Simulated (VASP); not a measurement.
# Mg in VASP: notebook

Aim: see how the results for Mg move with the level of theory and the settings. Levels: LAK, r2SCAN+D4. Tasks: single point.

Program: VASP 6.6.1. These are calculated values, not measurements. Logs are shortened: lines on timing, memory, paths and dates and some standing lists are left out, and cuts for length are marked.

**1. The cell of the first run**

The structure is trigonal, space group P-3m1 (No. 164). The conventional cell has a = 3.209 Å, b = 3.209 Å, c = 5.158 Å, α = 90.00°, β = 90.00°, γ = 120.00°. Within 4.1 Å of Mg (site symmetry 3m) lie 12 Mg at 3.11 to 3.24 Å.

**2. Single point, LAK (last atom moved by 0.08 Å along z, cell strained by -1.0% along z)**

File INCAR:

```
  ALGO = Normal
  EDIFF = 1E-6
  ENCUT = 620
  GGA_COMPAT = F
  ISIF = 2
  ISMEAR = 1
  LASPH = T
  LCHARG = F
  LMIXTAU = T
  LREAL = F
  LWAVE = F
  METAGGA = LAK
  NBANDS = 22
  NELM = 120
  PREC = Accurate
  SIGMA = 0.05
```

File KPOINTS:

```
Automatic mesh
0
Gamma
  19 19 10
  0 0 0
```

File POSCAR:

```
Mg
1.0
    3.2093000000      0.0000000000      0.0000000000
   -1.6046500000      2.7793353284      0.0000000000
    0.0000000000      0.0000000000      5.1581970000
Mg
2
Direct
    0.6666666700      0.3333333300      0.7500000000
    0.3333333300      0.6666666700      0.2653542000
```

Potentials or basis: VASP PAW PBE potentials, release 64 (Mg).

Command:

```bash
> cat potpaw_PBE.64/Mg/POTCAR > POTCAR
> mpirun -np 1 vasp_std > vasp.out
```

OUTCAR:

```text
EDIFF = 1E-6
   ENCUT = 620
   ISIF = 2
   ISMEAR = 1
   LASPH = T
   LREAL = F
   METAGGA = LAK
   NELM = 120
   PREC = Accurate

 ion  position               nearest neighbor table
   1  0.667  0.333  0.750-   2 3.11   2 3.11   2 3.11   2 3.24   2 3.24   2 3.24
   2  0.333  0.667  0.265-   1 3.11   1 3.11   1 3.11   1 3.24   1 3.24   1 3.24

  LATTYP: Found a hexagonal cell.
 ALAT       =     3.2093000000
 C/A-ratio  =     1.6072654473

  Lattice vectors:

 A1 = (   3.2093000000,   0.0000000000,   0.0000000000)
 A2 = (  -1.6046500000,   2.7793353284,   0.0000000000)
 A3 = (   0.0000000000,   0.0000000000,   5.1581970000)

Analysis of symmetry for initial positions (statically):
=====================================================================
 Subroutine PRICEL returns:
 Original cell was already a primitive cell.

 Routine SETGRP: Setting up the symmetry group for a
 hexagonal supercell.

 Subroutine GETGRP returns: Found 12 space group operations
 (whereof  6 operations were pure point group operations)
 out of a pool of 24 trial point group operations.

The static configuration has the point symmetry C_3v.
 The point group associated with its full space group is D_3d.

Analysis of symmetry for dynamics (positions and initial velocities):
=====================================================================
 Subroutine PRICEL returns:
 Original cell was already a primitive cell.

 Routine SETGRP: Setting up the symmetry group for a
 hexagonal supercell.

 Subroutine GETGRP returns: Found 12 space group operations
 (whereof  6 operations were pure point group operations)
 out of a pool of 24 trial point group operations.

The dynamic configuration has the point symmetry C_3v.
 The point group associated with its full space group is D_3d.

 Subroutine INISYM returns: Found 12 space group operations
 (whereof  6 operations are pure point group operations),
 and found     1 'primitive' translations

----------------------------------------------------------------------------------------

                                     Primitive cell

  volume of cell :      46.0097

  direct lattice vectors                    reciprocal lattice vectors
     3.209300000  0.000000000  0.000000000     0.311594429  0.179899127  0.000000000
    -1.604650000  2.779335328  0.000000000     0.000000000  0.359798255  0.000000000
     0.000000000  0.000000000  5.158197000     0.000000000  0.000000000  0.193866190

  length of vectors
     3.209300000  3.209300000  5.158197000     0.359798255  0.359798255  0.193866190

  position of ions in fractional coordinates (direct lattice)
     0.666666670  0.333333330  0.750000000
     0.333333330  0.666666670  0.265354200

  ion indices of the primitive-cell ions
   primitive index   ion index
                 1           1
                 2           2

----------------------------------------------------------------------------------------

 KPOINTS: Automatic mesh

Automatic generation of k-mesh.
 Grid dimensions read from file:
 generate k-points for:   19   19   10

 Generating k-lattice:

  Cartesian coordinates                     Fractional coordinates (reciprocal lattice)
     0.016399707  0.009468375  0.000000000     0.052631579  0.000000000  0.000000000
     0.000000000  0.018936750  0.000000000     0.000000000  0.052631579  0.000000000
     0.000000000  0.000000000  0.019386619     0.000000000  0.000000000  0.100000000

  Length of vectors
     0.018936750  0.018936750  0.019386619

  Shift w.r.t. Gamma in fractional coordinates (k-lattice)
     0.000000000  0.000000000  0.000000000

 Subroutine IBZKPT returns following result:
 ===========================================

 Found    360 irreducible k-points:

 Following reciprocal coordinates:
            Coordinates               Weight
  0.000000  0.000000  0.000000      1.000000
  0.052632  0.000000  0.000000      6.000000
  0.105263  0.000000  0.000000      6.000000
  0.157895  0.000000  0.000000      6.000000
  0.210526  0.000000  0.000000      6.000000
  0.263158  0.000000  0.000000      6.000000
[... 16 lines left out ...]
  0.263158  0.105263  0.000000     12.000000
  0.315789  0.105263  0.000000     12.000000
 [... further k-points ...]
   k-points           NKPTS =    360   k-points in BZ     NKDIM =    360   number of bands    NBANDS=     22
   number of dos      NEDOS =    301   number of ions     NIONS =      2
   total plane-waves  NPLWV =  32928
   dimension x,y,z NGX =    28 NGY =   28 NGZ =   42
   dimension x,y,z NGXF=    56 NGYF=   56 NGZF=   84
   ions per type =               2
   NGX,Y,Z   is equivalent  to a cutoff of  14.50, 14.50, 13.54 a.u.
   NGXF,Y,Z  is equivalent  to a cutoff of  29.01, 29.01, 27.07 a.u.
 SYSTEM =  unknown system
   PREC   = accura    normal or accurate (medium, high low for compatibility)
   ISTART =      0    job   : 0-new  1-cont  2-samecut
   ICHARG =      2    charge: 1-file 2-atom 10-const
   ISPIN  =      1    spin polarized calculation?
   LNONCOLLINEAR =      F non collinear calculations
   LSORBIT =      F    spin-orbit coupling
   LASPH  =      T    aspherical Exc in radial PAW
   ENCUT  =  620.0 eV  45.57 Ry    6.75 a.u.   6.52  6.52 10.47*2*pi/ulx,y,z
   NELM   =    120;   NELMIN=  2; NELMDL= -5     # of ELM steps
   EDIFF  = 0.1E-05   stopping-criterion for ELM
   LREAL  =      F    real-space projection
   EDIFFG = 0.1E-04   stopping-criterion for IOM
   NSW    =      0    number of steps for IOM
   IBRION =     -1    ionic relax: 0-MD 1-quasi-New 2-CG
   NFREE  =      0    steps in history (QN), initial steepest desc. (CG)
   ISIF   =      2    stress and relaxation
   ISYM   =      2    0-nonsym 1-usesym 2-fastsym
   POTIM  = 0.5000    time-step for ionic-motion
   TEBEG  =    0.0;   TEEND  =   0.0 temperature during run

   SCALEE = 1.0000    scale energy and forces
   PSTRESS=    0.0 pullay stress
   NELECT =       4.0000    total number of electrons
   NUPDOWN=      -1.0000    fix difference up-down
   EMIN   =  10.00;   EMAX   =-10.00  energy-range for DOS
   EFERMI =   0.00;   METHOD = LEGACY
   ISMEAR =     1;   SIGMA  =   0.05  broadening in eV -4-tet -1-fermi 0-gaus
   EFERMI_NEDOS =   21; number of points for ismear=-14 and -15
   IALGO  =     38    algorithm
   IMIX   =      4    mixing-type and parameters
     AMIX     =   0.40;   BMIX     =  1.00
     AMIX_MAG =   1.60;   BMIX_MAG =  1.00
  volume/ion in A,a.u.               =      23.00       155.24
  Fermi-wavevector in a.u.,A,eV,Ry     =   0.725234  1.370494  7.156189  0.525965
  Thomas-Fermi vector in A             =   1.815905
   LORBIT       =      0    0 simple, 1 ext, 2 COOP (PROOUT), +10 PAW based schemes
   METAGGA = LAK    functional components
   LHFCALC =     F    Hartree Fock is set to
   AEXX    =    0.0000 exact exchange contribution
   IVDW    =     0    specifies the selected vdW correction
   LEPSILON=     F    determine dielectric tensor
   LRPA    =     F    only Hartree local field effects (RPA)

   CSHIFT  =0.1000    complex shift for real part using Kramers Kronig

   OMEGAMAX=  -1.0    maximum frequency
 non-spin polarized calculation
 Methfessel and Paxton  Order N= 1 SIGMA  =   0.05
  energy-cutoff  :      620.00
  volume of cell :       46.01
 maximum number of plane-waves:      1643
 NGX is ok and might be reduce to    28

 number of electron       4.0000000 magnetization

 Free energy of the ion-electron system (eV)
  ---------------------------------------------------
  ext. energy  EPLUGINS =         0.00000000
  ---------------------------------------------------
  free energy    TOTEN  =        -1.69564048 eV

  energy without entropy =       -1.69537488  energy(sigma->0) =       -1.69555195

 E-fermi :   2.6038     XC(G=0):  -9.2302

 val. band max:        2.6035825788   @ k =   0.4211   0.0526   0.4000
 cond. band min:       2.6154633178   @ k =   0.4737   0.0000   0.5000
 fundamental gap:      0.0118807390
 Fermi energy:         2.6037713223

 k-point     1 :       0.0000    0.0000    0.0000
  band No.  band energies     occupation
      1      -4.9351      2.00000
      2       0.7554      2.00000
      3       1.5080      2.00000
      4      14.5236      0.00000
      5      14.5236      0.00000
      6      14.7379      0.00000
      7      14.7379      0.00000
      8      15.5426      0.00000
      9      17.1856      0.00000
     10      18.5746      0.00000
     11      19.0179      0.00000
     12      19.0530      0.00000
     13      19.0530      0.00000
     14      19.6691      0.00000

 k-point     2 :       0.0526    0.0000    0.0000
  band No.  band energies     occupation
      1      -4.8760      2.00000
      2       0.8099      2.00000
      3       1.5640      2.00000
      4      13.0880      0.00000
      5      13.7421      0.00000
      6      14.5318      0.00000
      7      15.6011      0.00000
      8      16.3172      0.00000
      9      17.8684      0.00000
     10      18.0997      0.00000
     11      18.6569      0.00000
     12      18.7033      0.00000
     13      18.9611      0.00000
     14      19.2249      0.00000

 k-point     3 :       0.1053    0.0000    0.0000
  band No.  band energies     occupation
      1      -4.6988      2.00000
      2       0.9736      2.00000
      3       1.7307      2.00000
      4      11.3247      0.00000
      5      12.9563      0.00000
      6      13.7324      0.00000
      7      16.4497      0.00000
      8      16.5928      0.00000
      9      16.7023      0.00000
     10      17.9289      0.00000
     11      18.0074      0.00000
     12      18.7249      0.00000
     13      18.7787      0.00000
     14      19.2028      0.00000

 k-point     4 :       0.1579    0.0000    0.0000
  band No.  band energies     occupation
      1      -4.4042      2.00000
      2       1.2466      2.00000
      3       2.0045      2.00000
      4       9.5982      0.00000
      5      12.2661      0.00000
      6      12.8584      0.00000
      7      14.7408      0.00000
      8      15.9552      0.00000
      9      17.1914      0.00000
     10      17.3101      0.00000
     11      17.8393      0.00000
     12      18.6972      0.00000
     13      19.0782      0.00000
     14      19.2499      0.00000

 k-point     5 :       0.2105    0.0000    0.0000
  band No.  band energies     occupation
      1      -3.9932      2.00000
      2       1.6289      2.00000
      3       2.3764      2.00000
      4       7.9586      0.00000
      5      11.6741      0.00000
      6      11.9666      0.00000
      7      13.0821      0.00000
      8      14.8655      0.00000
      9      16.5459      0.00000
     10      17.2132      0.00000
     11      17.8471      0.00000
[... 276 lines left out ...]
 k-point    22 :       0.2105    0.1053    0.0000
  band No.  band energies     occupation
      1      -3.2926      2.00000
      2       2.2849      2.00000
      3       2.9710     -0.00000
      4       6.5641      0.00000
      5       8.5921      0.00000
      6      11.6474      0.00000
      7      12.5959      0.00000
      8      13.8221      0.00000
      9      14.8715      0.00000
     10      15.2940      0.00000
     11      18.5714      0.00000
     12      19.6346      0.00000
     13      20.2230      0.00000
     14      20.4451      0.00000

 k-point    23 :       0.2632    0.1053    0.0000
  band No.  band energies     occupation
      1      -2.6549      2.00000
      2       2.8868     -0.00000
      3       3.3655     -0.00000
      4       5.2908      0.00000
      5       8.1041      0.00000
      6      10.1871      0.00000
      7      11.4111      0.00000
      8      13.3597      0.00000
      9      14.5358      0.00000
     10      14.8513      0.00000
     11      19.3134      0.00000
     12      19.9490      0.00000
     13      20.3233      0.00000
     14      20.8120      0.00000

 k-point    24 :       0.3158    0.1053    0.0000
  band No.  band energies     occupation
      1      -1.9071      2.00000
      2       3.1022     -0.00000
      3       3.5983     -0.00000
      4       4.8516      0.00000
      5       7.6827      0.00000
      6       8.8223      0.00000
      7      10.3330      0.00000
      8      13.0180      0.00000
      9      14.2689      0.00000
     10      14.5162      0.00000
     11      19.4766      0.00000
     12      19.6397      0.00000
     13      21.3241      0.00000
     14      21.4642      0.00000

 [... further k-points ...]

 [bands above 14 left out]

------------------------ aborting loop because EDIFF is reached ----------------------------------------

  FORCE on cell =-STRESS in cart. coord.  units (eV):
  Direction    XX          YY          ZZ          XY          YZ          ZX
  --------------------------------------------------------------------------------------
  -------------------------------------------------------------------------------------
  Total       -0.3350936     -0.3350936     -0.3203476      0.0000000      0.0000000      0.0000000
  in kB      -11.6688351    -11.6688351    -11.1553425      0.0000000      0.0000000      0.0000000
  external PRESSURE =     -11.4976709 kB  Pullay stress =       0.0000000 kB

 VOLUME and BASIS-vectors are now :
 -----------------------------------------------------------------------------
  energy-cutoff  :      620.00
  volume of cell :       46.01
      direct lattice vectors                 reciprocal lattice vectors
     3.209300000  0.000000000  0.000000000     0.311594429  0.179899127  0.000000000
    -1.604650000  2.779335328  0.000000000     0.000000000  0.359798255  0.000000000
     0.000000000  0.000000000  5.158197000     0.000000000  0.000000000  0.193866190

 POSITION                                       TOTAL-FORCE (eV/Angst)
 -----------------------------------------------------------------------------------
      1.60465      0.92645      3.86865        -0.000000      0.000000      0.231354
     -0.00000      1.85289      1.36875         0.000000     -0.000000     -0.231354
 -----------------------------------------------------------------------------------
    total drift:                               -0.000000      0.000000      0.000195

  FREE ENERGIE OF THE ION-ELECTRON SYSTEM (eV)
  ---------------------------------------------------
  free  energy   TOTEN  =        -1.6956404820 eV

  energy  without entropy=       -1.6953748792  energy(sigma->0) =       -1.69555195
```

Run time: 20 min. Hardware: 1 thread of Intel Xeon Platinum 8488C (Sapphire Rapids), shared host; peak memory 0.44 GiB.

Results:

- Free energy: -1.6956 eV
- Pressure: -1.1 GPa
- Largest force: 0.231 eV/Å
- Band gap on the k mesh: zero (bands 2 and 3 overlap by 2.05 eV)

Forces on the atoms (eV/Å):
```
Mg   0.000  0.000  0.231
Mg   0.000  0.000 -0.231
```

Caveat: the cell differs from its parent crystal (last atom moved by 0.08 Å along z, cell strained by -1.0% along z); the PAW data sets were made with another functional, which shifts forces and pressure a little.

**3. Single point, r2SCAN+D4**

This run uses another cell than the first one, of 24.17 Å³/atom.

File POSCAR:

```
Mg
1.0
    3.2515324747      0.0000000000      0.0000000000
   -1.6257662373      2.8159097243      0.0000000000
    0.0000000000      0.0000000000      5.2788644417
Mg
2
Direct
    0.6666666667      0.3333333333      0.7500000000
    0.3333333333      0.6666666667      0.2500000000
```

File INCAR.step1:

```
ALGO = Normal
EDIFF = 1E-5
ENCUT = 920
GGA = PE
GGA_COMPAT = False
ISMEAR = -1
LASPH = True
LCHARG = False
LREAL = False
LWAVE = True
NBANDS = 17
NELM = 120
PREC = Accurate
SIGMA = 0.05
```

File INCAR.step2:

```
ALGO = Normal
EDIFF = 1E-6
ENCUT = 920
GGA_COMPAT = False
ISIF = 2
ISMEAR = -1
ISTART = 1
IVDW = 13
LASPH = True
LCHARG = False
LMIXTAU = True
LREAL = False
LWAVE = False
METAGGA = R2SCAN
NBANDS = 17
NELM = 120
PREC = Accurate
SIGMA = 0.05
VDW_A1 = 0.51559235
VDW_A2 = 5.77342911
VDW_S6 = 1.0
VDW_S8 = 0.6018749
```

File KPOINTS:

```
k-points
0
Gamma
  10 10 5
```

Potentials or basis: VASP PAW PBE potentials, release 64 (Mg_sv).

Command:

```bash
> cat potpaw_PBE.64/Mg_sv/POTCAR > POTCAR
> cp INCAR.step1 INCAR
> mpirun -np 1 vasp_std > vasp.out
> cp INCAR.step2 INCAR
> mpirun -np 1 vasp_std > vasp.out
```

It took 3.9 min on 1 thread of AMD EPYC 7R13 (Zen 3), shared host; peak memory 0.23 GiB.

The run converged. Its results:

```yaml
Free_energy: -8.4353 eV
Pressure: -2.8 GPa
Band_gap_on_the_k_mesh: zero (bands 10 and 11 overlap by 1.83 eV)
Dispersion_energy_per_atom: -0.054 eV
```

Stress tensor (GPa, compression positive):
```
-3.13  0.00  0.00
 0.00 -3.13  0.00
 0.00  0.00 -2.23
```

Levels at points of the mesh, in eV from the Fermi level:
```csv
k point,band 8,band 9,band 10,band 11,band 12,band 13
"(0.00, 0.00, 0.00)",-44.25,-7.20,-1.86,-1.23,11.36,11.36
"(0.50, 0.00, 0.00)",-44.26,-2.32,-2.19,2.70,3.05,3.40
```

Caveat: the PAW data sets were made with another functional, which shifts forces and pressure a little.

The gap in the log of VASP goes by the Fermi energy; the results here count the filled bands.